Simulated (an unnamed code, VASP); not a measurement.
MgO in VASP and in the unnamed code

Contents of INCAR:

```
ALGO = Normal
EDIFF = 1E-6
ENCUT = 840
GGA = CA
GGA_COMPAT = False
ISIF = 2
ISMEAR = 0
LASPH = True
LCHARG = True
LELF = True
LREAL = False
LVHAR = True
LWAVE = False
NBANDS = 24
NELM = 120
PREC = Accurate
SIGMA = 0.05
```

The input KPOINTS:

```
k-points
0
Gamma
  6 6 6
```

Contents of POSCAR:

```
MgO
1.0
    3.4863778627      0.0000000000      0.0000000000
   -1.7431889314      3.0192917963      0.0000000000
    0.0000000000      0.0000000000      4.1780412200
Mg O
2 2
Direct
    0.6346748656      0.3099137095      0.7500000000
    0.3013415322      0.6432470428      0.2500000000
    0.6666666667      0.3333333333      0.2500000000
    0.3333333333      0.6666666667      0.7500000000
```

Input for the unnamed code:

```yaml
crystal:
  lattice:
    - [3.4863778627, 0.0, 0.0]
    - [-1.7431889314, 3.0192917963, 0.0]
    - [0.0, 0.0, 4.17804122]
  atoms:
    - { symbol: Mg, position: [0.6346748656, 0.3099137095, 0.75] }
    - { symbol: Mg, position: [0.3013415322, 0.6432470428, 0.25] }
    - { symbol: O, position: [0.6666666667, 0.3333333333, 0.25] }
    - { symbol: O, position: [0.3333333333, 0.6666666667, 0.75] }
basis:
  ecutwfc: 420
kpoints:
  mp_grid: { grid: [6, 6, 6] }
hamiltonian:
  xc: lda
scf:
  occupations: { method: gaussian, width: 0.05 }
output:
  forces: true
  stress: true
  eigenvalues: true
```

Change from the starting cell: all Mg atoms moved -0.100 Å, as atom 1 along Cartesian [1 1 0].

Alike in both runs: task single point; functional LDA; k mesh 6 × 6 × 6; occupations gaussian, width 0.05 eV; no spin polarisation.

```csv
,VASP,unnamed code
version,VASP 6.6.1,unnamed code
potentials or method,"VASP PAW LDA potentials, release 64 (Mg_sv, O)","scalar-relativistic, plane waves, PAW"
plane-wave cutoff (eV),840,420
valence electrons in the cell,32,32
```

```csv
,VASP,unnamed code,unnamed code less VASP
gap on the k mesh at the Fermi level (eV),3.33,3.33,-0.004
least direct gap on the mesh (eV),3.33,3.33,-0.004
pressure (GPa),-2.7,-3.2,-0.49
"traceless stress, the component that is largest in VASP (GPa)",-1.19,-1.18,+0.010
rms of the force components (eV/Å),0.514,0.504,-0.0106
```

LDA's correlation is that of Perdew and Zunger in VASP and of Perdew and Wang (1992) in the unnamed code. Atom by atom the forces differ by 0.011 eV/Å (rms over components).

Time and hardware:

- unnamed code: 7.7 s of wall time on 1 thread of an AMD EPYC (Zen 3), started by `dft run input.yaml --threads 1 --pin off --max-ram 2560MiB --backend cpu --events-out ev --progress --plain --runs-dir out`.

Each time is that of a single run on a shared host, so it is rough. A time includes anything else that the run computed. The unnamed code was a development build.
